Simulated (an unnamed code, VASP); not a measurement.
**CsZnSbO3 in VASP and in the unnamed code**

```
Cs Zn Sb O
1.0
     5.84341    0.00000   -0.05156
     0.00000    3.38696    0.00000
    -2.47023    0.00000    6.51385
Cs Zn Sb O
1 1 1 3
Direct
  0.37726 0.50000 0.30553
  0.05222 0.00000 0.65473
  0.63777 0.00000 0.88402
  0.19966 0.50000 0.64623
  0.84803 0.50000 0.01118
  0.70973 0.00000 0.63361
```

Alike in both runs: functional PBE; k mesh 4 × 6 × 4; occupations gaussian, width 0.1 eV; no spin polarisation.

The unnamed code relaxed the structure, and its values are those at the end. VASP's run is a single point on that final structure, the one shown.

|  | VASP | unnamed code |
| --- | --- | --- |
| version | VASP 6.6.1 | unnamed code |
| potentials or method | VASP PAW PBE potentials, release 64 (Cs_sv, Zn, Sb, O) | scalar-relativistic, plane waves, PAW |
| plane-wave cutoff (eV) | 520 | 420 |
| valence electrons in the cell | 44 | 54 |

The unnamed code gave:

```
gap on the k mesh at the Fermi level (eV) : 1.83
least direct gap on the mesh (eV)         : 1.97
pressure (GPa)                            : 0.2
rms of the force components (eV/Å)        : 0.011
```

Which values does VASP return?

gap on the k mesh at the Fermi level (eV): 1.81; least direct gap on the mesh (eV): 1.95; pressure (GPa): 0.4; rms of the force components (eV/Å): 0.035.

VASP's potentials hold 44 valence electrons a cell and the unnamed code's 54, so a difference there can come from the potentials and not from the codes.

Spin-orbit coupling is off throughout.

Time and hardware:

|  | VASP | unnamed code |
| --- | --- | --- |
| wall time | not given | 161 s |
| run on | 1 core | 1 thread |
| processor | AMD EPYC 9R45 (Zen 5) | Arm Neoverse V2 |
| launch command | `mpirun -np 1 vasp_std > vasp.out` | `dft run input.yaml --threads 1 --pin off --max-ram 2560MiB --backend cpu --events-out ev --progress --plain --runs-dir out` |

Each run was timed once on a shared host, so it is rough. The unnamed code's time covers its whole relaxation, of 10 steps. The unnamed code was a development build. These times show the scale of the cost.
